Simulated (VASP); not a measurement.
# TaSi2 in VASP: notebook

The runs below take TaSi2 through relaxation of the atoms, single point, with PBE.

Everything below comes from runs of VASP 6.6.1. Logs are shortened: lines on timing, memory, paths and dates and some standing lists are left out, and cuts for length are marked.

## 1. The cell of the first run

The cell holds a slab with vacuum, 15 atoms: a = 4.780 Å, b = 4.780 Å, c = 28.752 Å, α = 90.00°, β = 90.00°, γ = 120.00°.

## 2. Relaxation of the atoms, PBE

The input, INCAR:

```
ALGO     = Normal         # electronic algorithm
DIPOL    = 0.5 0.5 0.500
EDIFF    = 1E-7           # SCF threshold, eV
EDIFFG   = -0.04          # ionic threshold
ENCUT    = 450            # plane-wave cutoff, eV
GGA      = PE             # functional
GGA_COMPAT= F            
IBRION   = 2              # ionic algorithm
IDIPOL   = 3            
ISIF     = 2              # what is computed and relaxed
ISMEAR   = 0              # smearing method
KPAR     = 4            
LASPH    = T              # aspherical terms in the spheres
LCHARG   = F              # write CHGCAR
LDIPOL   = T            
LREAL    = F              # projectors in reciprocal space
LWAVE    = F              # write WAVECAR
NELM     = 120            # most SCF steps
NELMDL   = -8           
NELMIN   = 4            
NSW      = 60             # ionic steps
PREC     = Accurate       # precision mode
SIGMA    = 0.1            # smearing width, eV
```

The input, KPOINTS:

```
k-points
0
Gamma
  6 6 1
```

The input, POSCAR:

```
TaSi2
1.0
    4.7799993800      0.0000000000      0.0000000000
   -2.3899996900      4.1396008900      0.0000000000
    0.0000000000      0.0000000000     28.7520002662
Ta Si
5 10
Selective dynamics
Direct
    0.5000000000      0.5000000000      0.3478018888  F F F
    0.0000000000      0.5000000000      0.4239009444  F F F
    0.5000000000      0.0000000000      0.5000000000  T T T
    0.5000000000      0.5000000000      0.5760990556  T T T
    0.0000000000      0.5000000000      0.6521981112  T T T
    0.1666500000      0.8333500000      0.3478018888  F F F
    0.8333500000      0.1666500000      0.3478018888  F F F
    0.6667000000      0.8333500000      0.4239009444  F F F
    0.3333000000      0.1666500000      0.4239009444  F F F
    0.8333500000      0.6667000000      0.5000000000  T T T
    0.1666500000      0.3333000000      0.5000000000  T T T
    0.1666500000      0.8333500000      0.5760990556  T T T
    0.8333500000      0.1666500000      0.5760990556  T T T
    0.6667000000      0.8333500000      0.6521981112  T T T
    0.3333000000      0.1666500000      0.6521981112  T T T
```

Potentials or basis: VASP PAW PBE potentials, release 64 (Ta_pv, Si).

The run is started by

```sh
$ cat potpaw_PBE.64/Ta_pv/POTCAR potpaw_PBE.64/Si/POTCAR > POTCAR
$ mpirun -np 4 vasp_std > vasp.out
```

OUTCAR:

```text
EDIFF = 1E-7
   EDIFFG = -0.04
   ENCUT = 450
   GGA = PE
   IBRION = 2
   ISIF = 2
   ISMEAR = 0
   LASPH = T
   LREAL = F
   NELM = 120
   NELMDL = -8
   NELMIN = 4
   NSW = 60
   PREC = Accurate

 ion  position               nearest neighbor table
   1  0.500  0.500  0.348-   8 2.59   9 2.59   7 2.76   6 2.76   6 2.76   7 2.76   6 2.76   7 2.76
                             2 3.24   2 3.24
   2  0.000  0.500  0.424-   6 2.59   7 2.59  10 2.59  11 2.59   9 2.76   8 2.76   9 2.76   8 2.76
                             8 2.76   9 2.76   3 3.24   3 3.24   1 3.24   1 3.24
   3  0.500  0.000  0.500-   8 2.59   9 2.59  12 2.59  13 2.59  11 2.76  10 2.76  11 2.76  10 2.76
                            11 2.76  10 2.76   4 3.24   2 3.24   4 3.24   2 3.24
   4  0.500  0.500  0.576-  14 2.59  15 2.59  10 2.59  11 2.59  13 2.76  12 2.76  12 2.76  13 2.76
                            12 2.76  13 2.76   3 3.24   3 3.24   5 3.24   5 3.24
   5  0.000  0.500  0.652-  12 2.59  13 2.59  15 2.76  14 2.76  15 2.76  14 2.76  14 2.76  15 2.76
                             4 3.24   4 3.24
   6  0.167  0.833  0.348-   9 2.59   2 2.59   7 2.76   1 2.76   1 2.76   1 2.76   7 2.76   7 2.76
[... 4 lines left out ...]
                             9 2.76   9 2.76
   9  0.333  0.167  0.424-   6 2.59  11 2.59   1 2.59   3 2.59   8 2.76   2 2.76   2 2.76   2 2.76
                             8 2.76   8 2.76
  10  0.833  0.667  0.500-  12 2.59   8 2.59   2 2.59   4 2.59  11 2.76   3 2.76   3 2.76   3 2.76
                            11 2.76  11 2.76
  11  0.167  0.333  0.500-  13 2.59   9 2.59   2 2.59   4 2.59  10 2.76   3 2.76   3 2.76   3 2.76
                            10 2.76  10 2.76
  12  0.167  0.833  0.576-  15 2.59  10 2.59   5 2.59   3 2.59  13 2.76   4 2.76   4 2.76   4 2.76
                            13 2.76  13 2.76
  13  0.833  0.167  0.576-  14 2.59  11 2.59   5 2.59   3 2.59  12 2.76   4 2.76   4 2.76   4 2.76
                            12 2.76  12 2.76
  14  0.667  0.833  0.652-  13 2.59   4 2.59  15 2.76   5 2.76   5 2.76   5 2.76  15 2.76  15 2.76

  15  0.333  0.167  0.652-  12 2.59   4 2.59  14 2.76   5 2.76   5 2.76   5 2.76  14 2.76  14 2.76

  LATTYP: Found a hexagonal cell.
 ALAT       =     4.7799993800
 C/A-ratio  =     6.0150635974

  Lattice vectors:

 A1 = (   4.7799993800,   0.0000000000,   0.0000000000)
 A2 = (  -2.3899996900,   4.1396008900,   0.0000000000)
 A3 = (   0.0000000000,   0.0000000000,  28.7520002662)

Analysis of symmetry for initial positions (statically):
=====================================================================
 Subroutine PRICEL returns:
 Original cell was already a primitive cell.

 Routine SETGRP: Setting up the symmetry group for a
 hexagonal supercell.

 Subroutine GETGRP returns: Found  4 space group operations
 (whereof  4 operations were pure point group operations)
 out of a pool of 24 trial point group operations.

The static configuration has the point symmetry D_2 .

Analysis of symmetry for dynamics (positions and initial velocities):
=====================================================================
 Subroutine PRICEL returns:
 Original cell was already a primitive cell.

 Routine SETGRP: Setting up the symmetry group for a
 hexagonal supercell.

 Subroutine GETGRP returns: Found  4 space group operations
 (whereof  4 operations were pure point group operations)
 out of a pool of 24 trial point group operations.

The dynamic configuration has the point symmetry D_2 .

Analysis of constrained symmetry for selective dynamics:
=====================================================================
 Subroutine PRICEL returns:
 Original cell was already a primitive cell.

 Routine SETGRP: Setting up the symmetry group for a
 hexagonal supercell.

 Subroutine GETGRP returns: Found  2 space group operations
 (whereof  2 operations were pure point group operations)
 out of a pool of 24 trial point group operations.

The constrained configuration has the point symmetry C_2 .

 Subroutine INISYM returns: Found  2 space group operations
 (whereof  2 operations are pure point group operations),
 and found     1 'primitive' translations

----------------------------------------------------------------------------------------

                                     Primitive cell

  volume of cell :     568.9242

  direct lattice vectors                    reciprocal lattice vectors
     4.779999380  0.000000000  0.000000000     0.209205048  0.120784591  0.000000000
    -2.389999690  4.139600890  0.000000000     0.000000000  0.241569182  0.000000000
     0.000000000  0.000000000 28.752000266     0.000000000  0.000000000  0.034780189

  length of vectors
     4.779999380  4.779999377 28.752000266     0.241569182  0.241569182  0.034780189

  position of ions in fractional coordinates (direct lattice)
     0.500000000  0.500000000  0.347801889
[... 83 lines left out ...]
   total plane-waves  NPLWV = 259200
   dimension x,y,z NGX =    36 NGY =   36 NGZ =  200
   dimension x,y,z NGXF=    72 NGYF=   72 NGZF=  400
   ions per type =               5  10
   NGX,Y,Z   is equivalent  to a cutoff of  12.52, 12.52, 11.56 a.u.
   NGXF,Y,Z  is equivalent  to a cutoff of  25.04, 25.04, 23.13 a.u.
 SYSTEM =  unknown system
   PREC   = accura    normal or accurate (medium, high low for compatibility)
   ISTART =      0    job   : 0-new  1-cont  2-samecut
   ICHARG =      2    charge: 1-file 2-atom 10-const
   ISPIN  =      1    spin polarized calculation?
   LNONCOLLINEAR =      F non collinear calculations
   LSORBIT =      F    spin-orbit coupling
   LASPH  =      T    aspherical Exc in radial PAW
   ENCUT  =  450.0 eV  33.07 Ry    5.75 a.u.   8.27  8.27 49.73*2*pi/ulx,y,z
   NELM   =    120;   NELMIN=  4; NELMDL= -8     # of ELM steps
   EDIFF  = 0.1E-06   stopping-criterion for ELM
   LREAL  =      F    real-space projection
   EDIFFG = -.4E-01   stopping-criterion for IOM
   NSW    =     60    number of steps for IOM
   IBRION =      2    ionic relax: 0-MD 1-quasi-New 2-CG
   NFREE  =      1    steps in history (QN), initial steepest desc. (CG)
   ISIF   =      2    stress and relaxation
   ISYM   =      2    0-nonsym 1-usesym 2-fastsym
   POTIM  = 0.5000    time-step for ionic-motion
   TEBEG  =    0.0;   TEEND  =   0.0 temperature during run
   PSTRESS=    0.0 pullay stress
   NELECT =      95.0000    total number of electrons
   NUPDOWN=      -1.0000    fix difference up-down
   EMIN   =  10.00;   EMAX   =-10.00  energy-range for DOS
   EFERMI =   0.00;   METHOD = LEGACY
   ISMEAR =     0;   SIGMA  =   0.10  broadening in eV -4-tet -1-fermi 0-gaus
   EFERMI_NEDOS =   21; number of points for ismear=-14 and -15
   IALGO  =     38    algorithm
   IMIX   =      4    mixing-type and parameters
     AMIX     =   0.40;   BMIX     =  1.00
     AMIX_MAG =   1.60;   BMIX_MAG =  1.00
  volume/ion in A,a.u.               =      37.93       255.95
  Fermi-wavevector in a.u.,A,eV,Ry     =   0.901498  1.703583 11.057426  0.812698
  Thomas-Fermi vector in A             =   2.024586
   LORBIT       =      0    0 simple, 1 ext, 2 COOP (PROOUT), +10 PAW based schemes
   GGA     = PE    functional components
   LHFCALC =     F    Hartree Fock is set to
   AEXX    =    0.0000 exact exchange contribution
   IVDW    =     0    specifies the selected vdW correction
   LEPSILON=     F    determine dielectric tensor
   LRPA    =     F    only Hartree local field effects (RPA)
 conjugate gradient relaxation of ions
 non-spin polarized calculation
 Gauss-broadening in eV      SIGMA  =   0.10
  energy-cutoff  :      450.00
  volume of cell :      568.92
 maximum number of plane-waves:     12382
 NGX is ok and might be reduce to    36

--------------------------------------- Ionic step        1  -------------------------------------------

 number of electron      95.0000003 magnetization

 Free energy of the ion-electron system (eV)
  ---------------------------------------------------
  ext. energy  EPLUGINS =         0.00000000
  ---------------------------------------------------
  free energy    TOTEN  =      -114.29060718 eV

  energy without entropy =     -114.22848306  energy(sigma->0) =     -114.25954512

------------------------ aborting loop because EDIFF is reached ----------------------------------------

  FORCE on cell =-STRESS in cart. coord.  units (eV):
  Direction    XX          YY          ZZ          XY          YZ          ZX
  --------------------------------------------------------------------------------------
  -------------------------------------------------------------------------------------
  Total       -8.6022301     -4.0562932      5.6290597     -0.0000016      0.0000000      0.0000000
  in kB      -24.2251938    -11.4231412     15.8522918     -0.0000045      0.0000000      0.0000000
  external PRESSURE =      -6.5986811 kB  Pullay stress =       0.0000000 kB
[... 30 lines left out ...]
  FREE ENERGIE OF THE ION-ELECTRON SYSTEM (eV)
  ---------------------------------------------------
  free  energy   TOTEN  =      -114.2906071820 eV

  energy  without entropy=     -114.2284830619  energy(sigma->0) =     -114.25954512

 dipolmoment           0.000000      0.000000     -0.006280 electrons x Angstroem

--------------------------------------- Ionic step        2  -------------------------------------------

 number of electron      95.0000008 magnetization

------------------------ aborting loop because EDIFF is reached ----------------------------------------
[... 87 lines left out ...]
  FREE ENERGIE OF THE ION-ELECTRON SYSTEM (eV)
  ---------------------------------------------------
  free  energy   TOTEN  =      -114.4626732348 eV

  energy  without entropy=     -114.3990071339  energy(sigma->0) =     -114.43084018

 vacuum level on the upper side and lower side of the slab       (xc-potential included)        -0.012        -0.151

[... ionic steps 4 to 9 ...]

--------------------------------------- Ionic step       10  -------------------------------------------

 number of electron      94.9999997 magnetization

------------------------ aborting loop because EDIFF is reached ----------------------------------------
[... 93 lines left out ...]
--------------------------------------- Ionic step       12  -------------------------------------------

 number of electron      95.0000001 magnetization

 dipolmoment           0.000000      0.000000      0.017555 electrons x Angstroem

 Free energy of the ion-electron system (eV)
  ---------------------------------------------------
  ext. energy  EPLUGINS =         0.00000000
  ---------------------------------------------------
  free energy    TOTEN  =      -114.52840632 eV

  energy without entropy =     -114.47171769  energy(sigma->0) =     -114.50006201

 E-fermi :   1.0412     XC(G=0):  -5.3397

 val. band max:        1.0347815424   @ k =  -0.3333   0.3333   0.0000
 cond. band min:       1.0497177889   @ k =   0.5000  -0.1667   0.0000
 fundamental gap:      0.0149362465
 Fermi energy:         1.0412199135

 k-point     1 :       0.0000    0.0000    0.0000
  band No.  band energies     occupation
      1     -33.6538      2.00000
      2     -33.4595      2.00000
      3     -33.3657      2.00000
      4     -33.3461      2.00000
      5     -33.3223      2.00000
      6     -33.2641      2.00000
[... 1189 lines left out ...]
     56       3.4420      0.00000
     57       3.6112      0.00000

------------------------ aborting loop because EDIFF is reached ----------------------------------------

 vacuum level on the upper side and lower side of the slab       (xc-potential included)         0.068        -0.089

  FORCE on cell =-STRESS in cart. coord.  units (eV):
  Direction    XX          YY          ZZ          XY          YZ          ZX
  --------------------------------------------------------------------------------------
  -------------------------------------------------------------------------------------
  Total       -9.1227631     -4.7398544      1.2162356      0.6266926      0.0000000      0.0000000
  in kB      -25.6910945    -13.3481539      3.4251053      1.7648622      0.0000000      0.0000000
  external PRESSURE =     -11.8713810 kB  Pullay stress =       0.0000000 kB
[... 30 lines left out ...]
  FREE ENERGIE OF THE ION-ELECTRON SYSTEM (eV)
  ---------------------------------------------------
  free  energy   TOTEN  =      -114.5284063205 eV

  energy  without entropy=     -114.4717176929  energy(sigma->0) =     -114.50006201

 reached required accuracy - stopping structural energy minimisation

 vacuum level on the upper side and lower side of the slab         5.225         5.065
```

Wall time 1.5 h (4 MPI ranks of Intel Xeon Platinum 8259CL at 2.50GHz (Skylake/Cascade Lake), shared host); peak memory 0.88 GiB.

What came out:

* Free energy: -114.5284 eV
* Energy gained by relaxing: 15.9 meV/atom
* Ionic steps: 12
* Band gap on the k mesh: zero (an odd number of electrons rules out a gap without spin polarisation)

Step by step:
| step | energy change (eV) | largest force on free atoms (eV/Å) | pressure (GPa) |
| --- | --- | --- | --- |
| 1 | 0.0000 | 0.9341 | -0.66 |
| 2 | -0.1492 | 0.4082 | -0.65 |
| 3 | -0.1721 | 0.5138 | -0.60 |
| 4 | -0.2070 | 0.1874 | -0.71 |
| 5 | -0.2090 | 0.1649 | -0.74 |
| 6 | -0.2159 | 0.1424 | -0.79 |
| 7 | -0.2248 | 0.2971 | -0.93 |
| 8 | -0.2300 | 0.1707 | -0.97 |
| 9 | -0.2333 | 0.1366 | -1.03 |
| 10 | -0.2360 | 0.1050 | -1.09 |
| 11 | -0.2370 | 0.0700 | -1.15 |
| 12 | -0.2378 | 0.0337 | -1.19 |

Final structure:
```xyz
15
Lattice="4.7800 0.0000 0.0000 -2.3900 4.1396 0.0000 0.0000 0.0000 28.7520" Properties=species:S:1:pos:R:3 pbc="T T T"
Ta    1.1950    2.0698   10.0000
Ta   -1.1950    2.0698   12.1880
Ta    0.0000    4.1396   14.4106
Ta    1.1950    2.0698   16.5912
Ta   -1.1950    2.0698   18.7460
Si   -1.1951    3.4497   10.0000
Si    3.5851    0.6899   10.0000
Si    1.1951    3.4497   12.1880
Si    1.1949    0.6899   12.1880
Si    2.3993    2.8227   14.3996
Si   -0.0093    1.3169   14.3996
Si   -1.2618    3.4852   16.6366
Si    3.6518    0.6544   16.6366
Si    1.1450    3.4052   18.9200
Si    1.2450    0.7344   18.9200
```

Levels at points of the mesh, in eV from the Fermi level:
```
           k point  band 43  band 44  band 45  band 46  band 47  band 48  band 49  band 50  band 51  band 52
(0.00, 0.00, 0.00)    -1.80    -1.61    -1.49    -0.20     0.06     0.14     0.36     0.67     0.70     0.79
(0.50, 0.00, 0.00)    -1.18    -1.17    -1.10    -0.64    -0.39    -0.09     0.14     1.08     1.23     1.40
(0.00, 0.50, 0.00)    -0.92    -0.56    -0.38    -0.37    -0.30    -0.07     0.21     0.41     0.96     1.39
(0.50, 0.50, 0.00)    -1.24    -1.21    -1.06    -0.76    -0.29    -0.07     0.14     1.06     1.16     1.39
```

Caveat: spin-orbit coupling is left out, which moves the levels of the heavy elements; an odd number of electrons without spin polarisation forces a metal; a magnetic or distorted state may lie lower.

## 3. Single point, PBE

The input, INCAR:

```
PREC = Accurate ; ENCUT = 400
EDIFF = 1E-6 ; ISMEAR = 0
SIGMA = 0.1 ; LREAL = False
LASPH = True ; NELM = 120
ALGO = Normal ; ISIF = 2
LWAVE = False ; LCHARG = True
LDIPOL = True ; IDIPOL = 3
DIPOL = 0.5 0.5 0.501 ; GGA = PE
LVHAR = True ; LVACPOTAV = True
NBANDS = 60 ; GGA_COMPAT = False
NELMDL = -8 ; KPAR = 4
```

The input, KPOINTS:

```
regular mesh
0
Gamma
  15 15 1
```

The input, POSCAR:

```
TaSi2
1.0
    4.7799993800      0.0000000000      0.0000000000
   -2.3899996900      4.1396008900      0.0000000000
    0.0000000000      0.0000000000     28.7520002662
Ta Si
5 10
Direct
    0.5000000000      0.5000000000      0.3478018888
    0.0000000000      0.5000000000      0.4239009444
    0.5000000000      0.0000000000      0.5012338783
    0.5000000000      0.5000000000      0.5771796788
    0.0000000000      0.5000000000      0.6520584356
    0.1666500000      0.8333500000      0.3478018888
    0.8333500000      0.1666500000      0.3478018888
    0.6667000000      0.8333500000      0.4239009444
    0.3333000000      0.1666500000      0.4239009444
    0.8423594930      0.6814755711      0.5008331994
    0.1576405070      0.3185244289      0.5008331994
    0.1574690994      0.8421318003      0.5786849996
    0.8425309006      0.1578681997      0.5786849996
    0.6529691762      0.8224338833      0.6580765407
    0.3470308238      0.1775661167      0.6580765407
```

Potentials or basis: VASP PAW PBE potentials, release 64 (Ta_pv, Si).

The run is started by

```sh
$ cat potpaw_PBE.64/Ta_pv/POTCAR potpaw_PBE.64/Si/POTCAR > POTCAR
$ mpirun -np 4 vasp_std > vasp.out
```

Run time: 54 min. Hardware: 4 MPI ranks of Oxide Virtual Turin-like, shared host; peak memory 1.7 GiB.

It converged, with:

- Free energy: -114.5201 eV
- Largest force: 0.897 eV/Å
- Band gap on the k mesh: zero (an odd number of electrons rules out a gap without spin polarisation)

Forces in eV/Å, atoms in the order of the input:
```
Ta   0.000  0.000  0.895
Ta   0.000  0.000  0.897
Ta   0.000  0.000  0.001
Ta   0.000  0.000 -0.043
Ta   0.000  0.000 -0.016
Si   0.050  0.028 -0.701
Si  -0.050 -0.028 -0.701
Si   0.586  0.027 -0.200
Si  -0.586 -0.027 -0.200
Si  -0.003 -0.005  0.011
Si   0.003  0.005  0.011
Si  -0.009 -0.017  0.039
Si   0.009  0.017  0.039
Si   0.026  0.040 -0.016
Si  -0.026 -0.040 -0.016
```

Levels at points of the mesh, in eV from the Fermi level:
| k point | band 45 | band 46 | band 47 | band 48 | band 49 | band 50 |
| --- | --- | --- | --- | --- | --- | --- |
| (0.00, 0.00, 0.00) | -1.49 | -0.20 | 0.07 | 0.14 | 0.37 | 0.67 |

Caveat: spin-orbit coupling is left out, which moves the levels of the heavy elements; an odd number of electrons without spin polarisation forces a metal; a magnetic or distorted state may lie lower.
